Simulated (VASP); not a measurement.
Runs of VASP 6.6.1 on Sb. The structure is that of space group P-3m1 (No. 164), or close to it. The cells are those of the table. The cell was generated, and may not be a known phase.

| task | level | potentials or basis | cell | k mesh | cutoff (eV) | smearing | gap on the mesh (eV) | pressure (GPa) | relaxed volume (Å³/atom) | largest force (eV/Å) |
| --- | --- | --- | --- | --- | --- | --- | --- | --- | --- | --- |
| relaxation of cell and atoms | PBE | VASP PAW PBE potentials, release 64 (Sb) | relaxed from a = 4.252, b = 4.252, c = 9.706 Å, angles 90.0, 90.0, 120.0°, 4 atoms | 12 × 12 × 4 | 600 | gaussian 0.01 eV | none | 0.0 | (b) | - |
| single point | PBE | VASP PAW PBE potentials, release 64 (Sb) | a = 4.252, b = 4.252, c = 9.706 Å, angles 90.0, 90.0, 120.0°, 4 atoms | 12 × 12 × 4 | 520 | gaussian 0.01 eV | none | 0.1 | - | 0.07 |
| relaxation of cell and atoms | PBE | VASP PAW PBE potentials, release 64 (Sb) | relaxed from a = 4.252, b = 4.252, c = 9.706 Å, angles 90.0, 90.0, 120.0°, 4 atoms | 12 × 12 × 6 | 500 | fermi-dirac 0.15 eV | none | 0.0 | (a) | - |
| relaxation of cell and atoms | PBE | VASP PAW PBE potentials, release 64 (Sb) | relaxed from a = 4.252, b = 4.252, c = 9.706 Å, angles 90.0, 90.0, 120.0°, 4 atoms | 12 × 12 × 6 | 600 | gaussian 0.1 eV | none | 0.0 | 38.03 | 0.01 |
| single point | LDA | VASP PAW LDA potentials, release 64 (Sb) | a = 4.252, b = 4.252, c = 9.706 Å, angles 90.0, 90.0, 120.0°, 4 atoms | 12 × 12 × 6 | 520 | gaussian 0.1 eV | none | -2.6 | - | 0.25 |
| single point | PBE | VASP PAW PBE potentials, release 64 (Sb) | a = 4.252, b = 4.252, c = 9.706 Å, angles 90.0, 90.0, 120.0°, 4 atoms | 6 × 6 × 2 | 520 | gaussian 0.1 eV | - | 0.2 | - | 0.02 |
| single point | PBE | VASP PAW PBE potentials, release 64 (Sb) | a = 4.252, b = 4.252, c = 9.706 Å, angles 90.0, 90.0, 120.0°, 4 atoms | 12 × 12 × 6 | 520 | gaussian 0.1 eV | none | 0.1 | - | 0.06 |

Alike in all rows: no spin polarisation.

Q: Fill in the values left out.

A: (a) 37.68; (b) 37.94.

Caveats: spin-orbit coupling is left out, which moves the levels of the heavy elements.

A k mesh can miss the band edges, and the runs leave out spin-orbit coupling on Sb.

A gap of «none» marks levels without a gap at the run's occupations.

Wall time of the runs with 4 atoms in the input: PBE single point (3 runs), 32 s to 5.9 min each; LDA single point, 6.5 min; PBE cell relaxation (3 runs), 5.9 to 57 min each. They ran on one MPI rank of various AMD EPYC and Intel Xeon processors. Launch command: `mpirun -np 1 vasp_std > vasp.out`. Each time covers all that its run computed. The hosts were shared with other jobs, which can slow a run.
